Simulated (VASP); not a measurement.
A run of VASP 6.6.1:

File INCAR:

```
SYSTEM = Nb2Pd
ALGO = Fast ; EDIFF = 1E-7
ENCUT = 520 ; GGA = PS
ISIF = 2 ; ISMEAR = -1
LASPH = .TRUE. ; LCHARG = .FALSE.
LREAL = .FALSE. ; LWAVE = .FALSE.
NBANDS = 25 ; NELM = 80
PREC = Accurate ; SIGMA = 0.05
```

File KPOINTS:

```
k-points
0
G
  10 10 10
  0 0 0
```

POSCAR

```
Nb2Pd
1.0
    0.0000000000      2.1163912607      6.4495622367
    1.7935681202      0.0000000000      6.4495622367
    1.7935681202      2.1163912607      0.0000000000
Pd Nb
1 2
Direct
    0.0000000000      0.0000000000      0.0000000000
    0.6623265800      0.6623265800      0.3376734200
    0.3376734200      0.3376734200      0.6623265800
```

Potentials or basis: VASP PAW PBE potentials, release 64 (Pd, Nb_sv).

Launch:

```sh
$ cat potpaw_PBE.64/Pd/POTCAR potpaw_PBE.64/Nb_sv/POTCAR > POTCAR
$ mpirun -np 1 vasp_std > vasp.out
```

Hardware: 1 thread of Intel(R) Xeon(R) Platinum 8488C (Sapphire Rapids) (shared host).

Problem. How long does it take, and how much memory?

Solution. Run time: 26 min on 1 thread of Intel(R) Xeon(R) Platinum 8488C (Sapphire Rapids), on a shared host, peak memory 0.39 GiB. Counts: scf iterations 39, k points 171.
